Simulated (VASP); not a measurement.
# TiC (Fm-3m) in VASP: notebook

Runs on TiC. Level: PBE+D3(BJ). Tasks: single point, relaxation of cell and atoms.

Everything below comes from runs of VASP 6.6.1. Logs are shortened: lines on timing, memory, paths and dates and some standing lists are left out, and cuts for length are marked.

### Step 1. The cell of the first run

Symmetry: Fm-3m, No. 225, cubic system. The conventional cell has a = 4.291 Å, b = 4.291 Å, c = 4.291 Å, α = 90.00°, β = 90.00°, γ = 90.00°. Ti (site symmetry m-3m) has 6 C at 2.15 Å within 2.8 Å. Within 2.8 Å of C (site symmetry m-3m) lie 6 Ti at 2.15 Å.

### Step 2. Single point, PBE+D3(BJ)

Contents of INCAR:

```
SYSTEM = TiC
  PREC = Accurate
  ENCUT = 600
  EDIFF = 1E-6
  ISMEAR = 0
  SIGMA = 0.1
  LREAL = .FALSE.
  LASPH = .TRUE.
  NELM = 120
  ALGO = Normal
  ISIF = 2
  LWAVE = .FALSE.
  LCHARG = .FALSE.
  GGA = PE
  IVDW = 12
  NBANDS = 15
  GGA_COMPAT = .FALSE.
```

Contents of KPOINTS:

```
Automatic mesh
0
G
  16 16 16
  0 0 0
```

Contents of POSCAR:

```
TiC
1.0
    0.0000000000      2.1453566595      2.1453566595
    2.1453566595      0.0000000000      2.1453566595
    2.1453566595      2.1453566595      0.0000000000
Ti C
1 1
Direct
    0.0000000000      0.0000000000      0.0000000000
    0.5000000000      0.5000000000      0.5000000000
```

Potentials or basis: VASP PAW PBE potentials, release 64 (Ti_sv, C).

The run is started by

```bash
$ cat potpaw_PBE.64/Ti_sv/POTCAR potpaw_PBE.64/C/POTCAR > POTCAR
$ mpirun -np 1 vasp_std > vasp.out
```

OUTCAR:

```text
SYSTEM = TiC
   PREC = Accurate
   ENCUT = 600
   EDIFF = 1E-6
   ISMEAR = 0
   LREAL = .FALSE.
   LASPH = .TRUE.
   NELM = 120
   ISIF = 2
   GGA = PE
   IVDW = 12
 IVDW          = 12

 ion  position               nearest neighbor table
   1  0.000  0.000  0.000-   2 2.15   2 2.15   2 2.15   2 2.15   2 2.15   2 2.15
   2  0.500  0.500  0.500-   1 2.15   1 2.15   1 2.15   1 2.15   1 2.15   1 2.15

  LATTYP: Found a face centered cubic cell.
 ALAT       =     4.2907133190

  Lattice vectors:

 A1 = (   0.0000000000,   2.1453566595,   2.1453566595)
 A2 = (   2.1453566595,   0.0000000000,   2.1453566595)
 A3 = (   2.1453566595,   2.1453566595,   0.0000000000)

Analysis of symmetry for initial positions (statically):
=====================================================================
 Subroutine PRICEL returns:
 Original cell was already a primitive cell.

 Routine SETGRP: Setting up the symmetry group for a
 face centered cubic supercell.

 Subroutine GETGRP returns: Found 48 space group operations
 (whereof 48 operations were pure point group operations)
 out of a pool of 48 trial point group operations.

The static configuration has the point symmetry O_h .

Analysis of symmetry for dynamics (positions and initial velocities):
=====================================================================
 Subroutine PRICEL returns:
 Original cell was already a primitive cell.

 Routine SETGRP: Setting up the symmetry group for a
 face centered cubic supercell.

 Subroutine GETGRP returns: Found 48 space group operations
 (whereof 48 operations were pure point group operations)
 out of a pool of 48 trial point group operations.

The dynamic configuration has the point symmetry O_h .

 Subroutine INISYM returns: Found 48 space group operations
 (whereof 48 operations are pure point group operations),
 and found     1 'primitive' translations

----------------------------------------------------------------------------------------

                                     Primitive cell

  volume of cell :      19.7482

  direct lattice vectors                    reciprocal lattice vectors
     0.000000000  2.145356659  2.145356659    -0.233061481  0.233061481  0.233061481
     2.145356659  0.000000000  2.145356659     0.233061481 -0.233061481  0.233061481
     2.145356659  2.145356659  0.000000000     0.233061481  0.233061481 -0.233061481

  length of vectors
     3.033992484  3.033992484  3.033992484     0.403674326  0.403674326  0.403674326

  position of ions in fractional coordinates (direct lattice)
     0.000000000  0.000000000  0.000000000
     0.500000000  0.500000000  0.500000000

  ion indices of the primitive-cell ions
   primitive index   ion index
                 1           1
                 2           2

----------------------------------------------------------------------------------------

 KPOINTS: Automatic mesh

Automatic generation of k-mesh.
 Grid dimensions read from file:
 generate k-points for:   16   16   16

 Generating k-lattice:

  Cartesian coordinates                     Fractional coordinates (reciprocal lattice)
    -0.014566343  0.014566343  0.014566343     0.062500000  0.000000000  0.000000000
     0.014566343 -0.014566343  0.014566343     0.000000000  0.062500000  0.000000000
     0.014566343  0.014566343 -0.014566343     0.000000000  0.000000000  0.062500000

  Length of vectors
     0.025229645  0.025229645  0.025229645

  Shift w.r.t. Gamma in fractional coordinates (k-lattice)
     0.000000000  0.000000000  0.000000000

 Subroutine IBZKPT returns following result:
 ===========================================

 Found    145 irreducible k-points:

 Following reciprocal coordinates:
            Coordinates               Weight
  0.000000  0.000000  0.000000      1.000000
  0.062500  0.000000  0.000000      8.000000
  0.125000  0.000000  0.000000      8.000000
  0.187500  0.000000  0.000000      8.000000
  0.250000  0.000000  0.000000      8.000000
  0.312500  0.000000  0.000000      8.000000
[... 16 lines left out ...]
 -0.125000  0.062500  0.000000     24.000000
 -0.062500  0.062500  0.000000     12.000000
 [... further k-points ...]
   k-points           NKPTS =    145   k-points in BZ     NKDIM =    145   number of bands    NBANDS=     15
   number of dos      NEDOS =    301   number of ions     NIONS =      2
   total plane-waves  NPLWV =  13824
   dimension x,y,z NGX =    24 NGY =   24 NGZ =   24
   dimension x,y,z NGXF=    48 NGYF=   48 NGZF=   48
   ions per type =               1   1
   NGX,Y,Z   is equivalent  to a cutoff of  13.15, 13.15, 13.15 a.u.
   NGXF,Y,Z  is equivalent  to a cutoff of  26.30, 26.30, 26.30 a.u.
 SYSTEM =  TiC
   PREC   = accura    normal or accurate (medium, high low for compatibility)
   ISTART =      0    job   : 0-new  1-cont  2-samecut
   ICHARG =      2    charge: 1-file 2-atom 10-const
   ISPIN  =      1    spin polarized calculation?
   LNONCOLLINEAR =      F non collinear calculations
   LSORBIT =      F    spin-orbit coupling
   LASPH  =      T    aspherical Exc in radial PAW
   ENCUT  =  600.0 eV  44.10 Ry    6.64 a.u.   6.06  6.06  6.06*2*pi/ulx,y,z
   NELM   =    120;   NELMIN=  2; NELMDL= -5     # of ELM steps
   EDIFF  = 0.1E-05   stopping-criterion for ELM
   LREAL  =      F    real-space projection
   EDIFFG = 0.1E-04   stopping-criterion for IOM
   NSW    =      0    number of steps for IOM
   IBRION =     -1    ionic relax: 0-MD 1-quasi-New 2-CG
   NFREE  =      0    steps in history (QN), initial steepest desc. (CG)
   ISIF   =      2    stress and relaxation
   ISYM   =      2    0-nonsym 1-usesym 2-fastsym
   POTIM  = 0.5000    time-step for ionic-motion
   TEBEG  =    0.0;   TEEND  =   0.0 temperature during run
   PSTRESS=    0.0 pullay stress
   NELECT =      16.0000    total number of electrons
   NUPDOWN=      -1.0000    fix difference up-down
   EMIN   =  10.00;   EMAX   =-10.00  energy-range for DOS
   EFERMI =   0.00;   METHOD = LEGACY
   ISMEAR =     0;   SIGMA  =   0.10  broadening in eV -4-tet -1-fermi 0-gaus
   EFERMI_NEDOS =   21; number of points for ismear=-14 and -15
   IALGO  =     38    algorithm
   IMIX   =      4    mixing-type and parameters
     AMIX     =   0.40;   BMIX     =  1.00
     AMIX_MAG =   1.60;   BMIX_MAG =  1.00
  volume/ion in A,a.u.               =       9.87        66.63
  Fermi-wavevector in a.u.,A,eV,Ry     =   1.526178  2.884059 31.690972  2.329221
  Thomas-Fermi vector in A             =   2.634247
   LORBIT       =      0    0 simple, 1 ext, 2 COOP (PROOUT), +10 PAW based schemes
   GGA     = PE    functional components
   LHFCALC =     F    Hartree Fock is set to
   AEXX    =    0.0000 exact exchange contribution
   IVDW    =    12    specifies the selected vdW correction
   LEPSILON=     F    determine dielectric tensor
   LRPA    =     F    only Hartree local field effects (RPA)
 non-spin polarized calculation
 Gauss-broadening in eV      SIGMA  =   0.10
  energy-cutoff  :      600.00
  volume of cell :       19.75
 maximum number of plane-waves:       684
   NGX = 13   NGY = 13   NGZ = 13

 number of electron      16.0000003 magnetization

 Free energy of the ion-electron system (eV)
  ---------------------------------------------------
  ext. energy  EPLUGINS =         0.00000000
  ---------------------------------------------------
  free energy    TOTEN  =       -18.69497889 eV

  energy without entropy =      -18.69300520  energy(sigma->0) =      -18.69399204

 E-fermi :   9.7428     XC(G=0): -12.8452

 val. band max:        9.7385700152   @ k =   0.1250   0.1250   0.0000
 cond. band min:       9.7469376734   @ k =   0.1250   0.0625   0.0000
 fundamental gap:      0.0083676582
 Fermi energy:         9.7427875559

 k-point     1 :       0.0000    0.0000    0.0000
  band No.  band energies     occupation
      1     -46.7576      2.00000
      2     -22.7665      2.00000
      3     -22.7665      2.00000
      4     -22.7665      2.00000
      5      -2.7807      2.00000
      6      10.4526      0.00000
      7      10.4526      0.00000
      8      10.4526      0.00000
      9      11.4617      0.00000
     10      11.4617      0.00000
     11      11.4617      0.00000
     12      11.5228      0.00000
     13      11.5228      0.00000
     14      20.6526      0.00000
     15      23.8945      0.00000

 k-point     2 :       0.0625    0.0000    0.0000
  band No.  band energies     occupation
      1     -46.7545      2.00000
      2     -22.7884      2.00000
      3     -22.7686      2.00000
      4     -22.7686      2.00000
      5      -2.6891      2.00000
      6       9.9952      0.00036
      7      10.2395      0.00000
      8      10.2395      0.00000
      9      10.8018      0.00000
     10      10.8018      0.00000
     11      11.7142      0.00000
     12      12.5304      0.00000
     13      12.5304      0.00000
     14      20.8109      0.00000
     15      23.9446      0.00000

 k-point     3 :       0.1250    0.0000    0.0000
  band No.  band energies     occupation
      1     -46.7456      2.00000
      2     -22.8502      2.00000
      3     -22.7743      2.00000
      4     -22.7743      2.00000
      5      -2.4199      2.00000
      6       9.0986      2.00000
      7       9.4495      1.99997
      8       9.4495      1.99997
      9      10.8861      0.00000
     10      10.8861      0.00000
     11      12.0618      0.00000
     12      13.6272      0.00000
     13      13.6272      0.00000
     14      21.1913      0.00000
     15      24.0046      0.00000
[... 343 lines left out ...]
 k-point    23 :      -0.1250    0.0625    0.0000
  band No.  band energies     occupation
      1     -46.7390      2.00000
      2     -22.8860      2.00000
      3     -22.7946      2.00000
      4     -22.7713      2.00000
      5      -2.2195      2.00000
      6       8.6012      2.00000
      7       8.9225      2.00000
      8       9.1375      2.00000
      9      10.7722      0.00000
     10      11.3451      0.00000
     11      12.3802      0.00000
     12      13.4788      0.00000
     13      14.6257      0.00000
     14      21.4458      0.00000
     15      24.0094      0.00000

 k-point    24 :      -0.0625    0.0625    0.0000
  band No.  band energies     occupation
      1     -46.7494      2.00000
      2     -22.8185      2.00000
      3     -22.7809      2.00000
      4     -22.7677      2.00000
      5      -2.5392      2.00000
      6       9.5214      1.99826
      7       9.7104      1.35267
      8       9.7112      1.34540
      9      10.5677      0.00000
     10      11.1698      0.00000
     11      12.0720      0.00000
     12      12.6653      0.00000
     13      13.5476      0.00000
     14      21.0535      0.00000
     15      23.9998      0.00000

 [... further k-points ...]

------------------------ aborting loop because EDIFF is reached ----------------------------------------

 Edisp (eV)   -0.91745

 E8    (eV) :    -0.3942

  FORCE on cell =-STRESS in cart. coord.  units (eV):
  Direction    XX          YY          ZZ          XY          YZ          ZX
  --------------------------------------------------------------------------------------
  -------------------------------------------------------------------------------------
  Total       0.02202     0.02202     0.02202     0.00000     0.00000    -0.00000
  in kB       1.78620     1.78620     1.78620     0.00000     0.00000    -0.00000
  external pressure =        1.79 kB  Pullay stress =        0.00 kB

 VOLUME and BASIS-vectors are now :
 -----------------------------------------------------------------------------
  energy-cutoff  :      600.00
  volume of cell :       19.75
      direct lattice vectors                 reciprocal lattice vectors
     0.000000000  2.145356659  2.145356659    -0.233061481  0.233061481  0.233061481
     2.145356659  0.000000000  2.145356659     0.233061481 -0.233061481  0.233061481
     2.145356659  2.145356659  0.000000000     0.233061481  0.233061481 -0.233061481

 POSITION                                       TOTAL-FORCE (eV/Angst)
 -----------------------------------------------------------------------------------
      0.00000      0.00000      0.00000        -0.000000      0.000000     -0.000000
      2.14536      2.14536      2.14536         0.000000     -0.000000      0.000000
 -----------------------------------------------------------------------------------
    total drift:                                0.000000     -0.000000     -0.000000

  FREE ENERGIE OF THE ION-ELECTRON SYSTEM (eV)
  ---------------------------------------------------
  free  energy   TOTEN  =       -19.6124330531 eV

  energy  without entropy=      -19.6104593620  energy(sigma->0) =      -19.61144621
```

Wall time 53 s (1 thread of Intel Xeon (Emerald Rapids), shared host); peak memory 0.19 GiB.

What came out:

```
Free energy                : -19.6124 eV
Pressure                   : 0.2 GPa
Band gap on the k mesh     : zero (bands 8 and 9 overlap by 1.11 eV)
Dispersion energy per atom : -0.459 eV
```

[end of part 1 of 2]

The gap in the log of VASP goes by the Fermi energy; the results here count the filled bands.